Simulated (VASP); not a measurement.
# Mo in VASP: single point with PBEsol

Aim: the single point of Mo with PBEsol.

Everything below comes from runs of VASP 6.6.1. Logs are shortened: lines on timing, memory, paths and dates and some standing lists are left out, and cuts for length are marked.

## Step 1: The cell of the first run

The cell holds a slab with vacuum, 4 atoms: a = 3.093 Å, b = 3.093 Å, c = 25.553 Å, α = 90.00°, β = 90.00°, γ = 90.00°.

## Step 2: Single point, PBEsol

INCAR

```
SYSTEM = Mo
PREC = Accurate
ENCUT = 400
EDIFF = 1E-6
ISMEAR = 1
SIGMA = 0.1
LREAL = .FALSE.
LASPH = .TRUE.
NELM = 120
ALGO = Normal
ISIF = 2
LWAVE = .FALSE.
LCHARG = .TRUE.
LDIPOL = .TRUE.
IDIPOL = 3
DIPOL = 0.5 0.5 0.662
GGA = PS
LELF = .TRUE.
LVHAR = .TRUE.
LVACPOTAV = .TRUE.
NBANDS = 36
GGA_COMPAT = .FALSE.
NELMDL = -8
```

KPOINTS

```
regular mesh
0
G
  12 12 1
  0 0 0
```

POSCAR

```
Mo
1.0
    3.0934661975      0.0000000000      0.0000000000
    0.0000000000      3.0934661975      0.0000000000
    0.0000000000      0.0000000000     25.5532912404
Mo
4
Direct
    0.0000000000      0.0000000000      0.5715299214
    0.5000000000      0.5000000000      0.6308077883
    1.0000000000      0.0000000000      0.6946516283
    0.5000000000      0.5000000000      0.7493331962
```

Potentials or basis: VASP PAW PBE potentials, release 64 (Mo_sv).

Started as:

```
cat potpaw_PBE.64/Mo_sv/POTCAR > POTCAR
mpirun -np 1 vasp_std > vasp.out
```

OUTCAR:

```text
SYSTEM = Mo
   PREC = Accurate
   ENCUT = 400
   EDIFF = 1E-6
   ISMEAR = 1
   LREAL = .FALSE.
   LASPH = .TRUE.
   NELM = 120
   ISIF = 2
   GGA = PS
   NELMDL = -8

 ion  position               nearest neighbor table
   1  0.000  0.000  0.572-   2 2.66   2 2.66   2 2.66   2 2.66   3 3.15
   2  0.500  0.500  0.631-   1 2.66   1 2.66   1 2.66   1 2.66   3 2.73   3 2.73   3 2.73   3 2.73
                             4 3.03
   3  0.000  0.000  0.695-   4 2.60   4 2.60   4 2.60   4 2.60   2 2.73   2 2.73   2 2.73   2 2.73
                             1 3.15
   4  0.500  0.500  0.749-   3 2.60   3 2.60   3 2.60   3 2.60   2 3.03

  LATTYP: Found a simple tetragonal cell.
 ALAT       =     3.0934661975
 C/A-ratio  =     8.2604074553

  Lattice vectors:

 A1 = (   3.0934661975,   0.0000000000,   0.0000000000)
 A2 = (   0.0000000000,   3.0934661975,   0.0000000000)
 A3 = (   0.0000000000,   0.0000000000,  25.5532912404)

Analysis of symmetry for initial positions (statically):
=====================================================================
 Subroutine PRICEL returns:
 Original cell was already a primitive cell.

 Routine SETGRP: Setting up the symmetry group for a
 simple tetragonal supercell.

 Subroutine GETGRP returns: Found  8 space group operations
 (whereof  8 operations were pure point group operations)
 out of a pool of 16 trial point group operations.

The static configuration has the point symmetry C_4v.

Analysis of symmetry for dynamics (positions and initial velocities):
=====================================================================
 Subroutine PRICEL returns:
 Original cell was already a primitive cell.

 Routine SETGRP: Setting up the symmetry group for a
 simple tetragonal supercell.

 Subroutine GETGRP returns: Found  8 space group operations
 (whereof  8 operations were pure point group operations)
 out of a pool of 16 trial point group operations.

The dynamic configuration has the point symmetry C_4v.

 Subroutine INISYM returns: Found  8 space group operations
 (whereof  8 operations are pure point group operations),
 and found     1 'primitive' translations

----------------------------------------------------------------------------------------

                                     Primitive cell

  volume of cell :     244.5331

  direct lattice vectors                    reciprocal lattice vectors
     3.093466198  0.000000000  0.000000000     0.323261977  0.000000000  0.000000000
     0.000000000  3.093466198  0.000000000     0.000000000  0.323261977  0.000000000
     0.000000000  0.000000000 25.553291240     0.000000000  0.000000000  0.039133902

  length of vectors
     3.093466198  3.093466198 25.553291240     0.323261977  0.323261977  0.039133902

  position of ions in fractional coordinates (direct lattice)
     0.000000000  0.000000000  0.571529921
     0.500000000  0.500000000  0.630807788
     0.000000000  0.000000000  0.694651628
     0.500000000  0.500000000  0.749333196

  ion indices of the primitive-cell ions
   primitive index   ion index
                 1           1
                 2           2
                 3           3
                 4           4

----------------------------------------------------------------------------------------

 KPOINTS: regular mesh

Automatic generation of k-mesh.
 Grid dimensions read from file:
 generate k-points for:   12   12    1

 Generating k-lattice:

  Cartesian coordinates                     Fractional coordinates (reciprocal lattice)
     0.026938498  0.000000000  0.000000000     0.083333333  0.000000000  0.000000000
     0.000000000  0.026938498  0.000000000     0.000000000  0.083333333  0.000000000
     0.000000000  0.000000000  0.039133902     0.000000000  0.000000000  1.000000000

  Length of vectors
     0.026938498  0.026938498  0.039133902

  Shift w.r.t. Gamma in fractional coordinates (k-lattice)
     0.000000000  0.000000000  0.000000000

 Subroutine IBZKPT returns following result:
 ===========================================

 Found     28 irreducible k-points:

 Following reciprocal coordinates:
            Coordinates               Weight
  0.000000  0.000000  0.000000      1.000000
  0.083333  0.000000  0.000000      4.000000
  0.166667  0.000000  0.000000      4.000000
  0.250000  0.000000  0.000000      4.000000
  0.333333  0.000000  0.000000      4.000000
  0.416667  0.000000  0.000000      4.000000
[... 16 lines left out ...]
  0.333333  0.333333  0.000000      4.000000
  0.416667  0.333333  0.000000      8.000000
 [... further k-points ...]
   k-points           NKPTS =     28   k-points in BZ     NKDIM =     28   number of bands    NBANDS=     36
   number of dos      NEDOS =    301   number of ions     NIONS =      4
   total plane-waves  NPLWV =  67200
   dimension x,y,z NGX =    20 NGY =   20 NGZ =  168
   dimension x,y,z NGXF=    40 NGYF=   40 NGZF=  336
   ions per type =               4
   NGX,Y,Z   is equivalent  to a cutoff of  10.75, 10.75, 10.93 a.u.
   NGXF,Y,Z  is equivalent  to a cutoff of  21.50, 21.50, 21.86 a.u.
 SYSTEM =  Mo
   PREC   = accura    normal or accurate (medium, high low for compatibility)
   ISTART =      0    job   : 0-new  1-cont  2-samecut
   ICHARG =      2    charge: 1-file 2-atom 10-const
   ISPIN  =      1    spin polarized calculation?
   LNONCOLLINEAR =      F non collinear calculations
   LSORBIT =      F    spin-orbit coupling
   LASPH  =      T    aspherical Exc in radial PAW
   ENCUT  =  400.0 eV  29.40 Ry    5.42 a.u.   5.04  5.04 41.67*2*pi/ulx,y,z
   NELM   =    120;   NELMIN=  2; NELMDL= -8     # of ELM steps
   EDIFF  = 0.1E-05   stopping-criterion for ELM
   LREAL  =      F    real-space projection
   EDIFFG = 0.1E-04   stopping-criterion for IOM
   NSW    =      0    number of steps for IOM
   IBRION =     -1    ionic relax: 0-MD 1-quasi-New 2-CG
   NFREE  =      0    steps in history (QN), initial steepest desc. (CG)
   ISIF   =      2    stress and relaxation
   ISYM   =      2    0-nonsym 1-usesym 2-fastsym
   POTIM  = 0.5000    time-step for ionic-motion
   TEBEG  =    0.0;   TEEND  =   0.0 temperature during run
   PSTRESS=    0.0 pullay stress
   NELECT =      56.0000    total number of electrons
   NUPDOWN=      -1.0000    fix difference up-down
   EMIN   =  10.00;   EMAX   =-10.00  energy-range for DOS
   EFERMI =   0.00;   METHOD = LEGACY
   ISMEAR =     1;   SIGMA  =   0.10  broadening in eV -4-tet -1-fermi 0-gaus
   EFERMI_NEDOS =   21; number of points for ismear=-14 and -15
   IALGO  =     38    algorithm
   IMIX   =      4    mixing-type and parameters
     AMIX     =   0.40;   BMIX     =  1.00
     AMIX_MAG =   1.60;   BMIX_MAG =  1.00
  volume/ion in A,a.u.               =      61.13       412.55
  Fermi-wavevector in a.u.,A,eV,Ry     =   1.001594  1.892738 13.649231  1.003190
  Thomas-Fermi vector in A             =   2.134026
   LORBIT       =      0    0 simple, 1 ext, 2 COOP (PROOUT), +10 PAW based schemes
   GGA     = PS    functional components
   LHFCALC =     F    Hartree Fock is set to
   AEXX    =    0.0000 exact exchange contribution
   IVDW    =     0    specifies the selected vdW correction
   LEPSILON=     F    determine dielectric tensor
   LRPA    =     F    only Hartree local field effects (RPA)
 non-spin polarized calculation
 Methfessel and Paxton  Order N= 1 SIGMA  =   0.10
  energy-cutoff  :      400.00
  volume of cell :      244.53
 maximum number of plane-waves:      4483
   NGX = 11   NGY = 11   NGZ = 83

 dipolmoment           0.000000      0.000000      0.000433 electrons x Angstroem

 number of electron      55.9999997 magnetization

 dipolmoment           0.000000      0.000000     -0.000603 electrons x Angstroem

 Free energy of the ion-electron system (eV)
  ---------------------------------------------------
  ext. energy  EPLUGINS =         0.00000000
  ---------------------------------------------------
  free energy    TOTEN  =       -42.76339145 eV

  energy without entropy =      -42.76498780  energy(sigma->0) =      -42.76392357

 E-fermi :   0.2287     XC(G=0):  -4.2891

 val. band max:        0.2256439996   @ k =   0.3333   0.2500   0.0000
 cond. band min:       0.2340236077   @ k =   0.0833   0.0000   0.0000
 fundamental gap:      0.0083796081
 Fermi energy:         0.2286851046

 k-point     1 :       0.0000    0.0000    0.0000
  band No.  band energies     occupation
      1     -60.5779      2.00000
      2     -60.3881      2.00000
      3     -60.0988      2.00000
      4     -60.0029      2.00000
      5     -34.9077      2.00000
      6     -34.8104      2.00000
[... 28 lines left out ...]
     35       2.7766      0.00000
     36       3.1343      0.00000

 k-point     2 :       0.0833    0.0000    0.0000
  band No.  band energies     occupation
      1     -60.5688      2.00000
      2     -60.3836      2.00000
      3     -60.1009      2.00000
      4     -60.0078      2.00000
      5     -34.9273      2.00000
      6     -34.8762      2.00000
[... 28 lines left out ...]
     35       2.6140      0.00000
     36       2.7802      0.00000

 k-point     3 :       0.1667    0.0000    0.0000
  band No.  band energies     occupation
      1     -60.5427      2.00000
      2     -60.3712      2.00000
      3     -60.1073      2.00000
      4     -60.0217      2.00000
      5     -35.0090      2.00000
      6     -34.9622      2.00000
[... 28 lines left out ...]
     35       2.4920      0.00000
     36       2.6023      0.00000
[... 742 lines left out ...]
 k-point    23 :       0.3333    0.3333    0.0000
  band No.  band energies     occupation
      1     -60.3886      2.00000
      2     -60.3243      2.00000
      3     -60.1295      2.00000
      4     -60.0706      2.00000
      5     -35.1809      2.00000
      6     -35.0935      2.00000
[... 28 lines left out ...]
     35       2.7042      0.00000
     36       3.1412      0.00000

 k-point    24 :       0.4167    0.3333    0.0000
  band No.  band energies     occupation
      1     -60.3656      2.00000
      2     -60.3264      2.00000
      3     -60.1291      2.00000
      4     -60.0723      2.00000
      5     -35.2251      2.00000
      6     -35.1622      2.00000
[... 28 lines left out ...]
     35       3.1251      0.00000
     36       3.2545      0.00000

 [... further k-points ...]

------------------------ aborting loop because EDIFF is reached ----------------------------------------

  FORCE on cell =-STRESS in cart. coord.  units (eV):
  Direction    XX          YY          ZZ          XY          YZ          ZX
  --------------------------------------------------------------------------------------
  -------------------------------------------------------------------------------------
  Total       -3.7884203     -3.7884203     -2.1024138      0.0000000      0.0000000      0.0000000
  in kB      -24.8216785    -24.8216785    -13.7749869      0.0000000      0.0000000      0.0000000
  external PRESSURE =     -21.1394480 kB  Pullay stress =       0.0000000 kB

 VOLUME and BASIS-vectors are now :
 -----------------------------------------------------------------------------
  energy-cutoff  :      400.00
  volume of cell :      244.53
      direct lattice vectors                 reciprocal lattice vectors
     3.093466198  0.000000000  0.000000000     0.323261977  0.000000000  0.000000000
     0.000000000  3.093466198  0.000000000     0.000000000  0.323261977  0.000000000
     0.000000000  0.000000000 25.553291240     0.000000000  0.000000000  0.039133902

 POSITION                                       TOTAL-FORCE (eV/Angst)
 -----------------------------------------------------------------------------------
      0.00000      0.00000     14.60447         0.000000      0.000000      1.116921
      1.54673      1.54673     16.11922        -0.000000      0.000000     -1.205191
      0.00000      0.00000     17.75064        -0.000000      0.000000      0.211175
      1.54673      1.54673     19.14793        -0.000000     -0.000000     -0.122905
 -----------------------------------------------------------------------------------
    total drift:                                0.000000      0.000000      0.000254

  FREE ENERGIE OF THE ION-ELECTRON SYSTEM (eV)
  ---------------------------------------------------
  free  energy   TOTEN  =       -42.7633914487 eV

  energy  without entropy=      -42.7649878038  energy(sigma->0) =      -42.76392357

 vacuum level on the upper side and lower side of the slab         4.186         4.198
```

Run time: 6.5 min. Hardware: 1 thread of Intel Xeon 8481C, shared host; peak memory 0.31 GiB.

Results:

| Quantity | Value |
| --- | --- |
| Free energy | -42.7634 eV |
| Largest force | 1.205 eV/Å |
| Band gap on the k mesh | zero (bands 28 and 29 overlap by 2.05 eV) |

Forces in eV/Å, atoms in the order of the input:
```
Mo   0.000  0.000  1.117
Mo   0.000  0.000 -1.205
Mo   0.000  0.000  0.211
Mo   0.000  0.000 -0.123
```

Levels at points of the mesh, in eV from the Fermi level:
| k point | band 24 | band 25 | band 26 | band 27 | band 28 | band 29 | band 30 | band 31 | band 32 | band 33 |
| --- | --- | --- | --- | --- | --- | --- | --- | --- | --- | --- |
| (0.00, 0.00, 0.00) | -0.98 | -0.76 | -0.71 | -0.26 | -0.26 | -0.13 | 0.10 | 0.53 | 1.14 | 1.14 |
| (0.50, 0.00, 0.00) | -2.03 | -0.84 | -0.75 | -0.23 | -0.22 | 0.75 | 1.06 | 1.40 | 1.67 | 2.50 |
| (0.50, 0.50, 0.00) | -2.23 | -0.92 | -0.92 | 1.82 | 1.84 | 1.84 | 1.89 | 2.48 | 2.63 | 2.84 |

Caveat: the PAW data sets were made with another functional, which shifts forces and pressure a little.
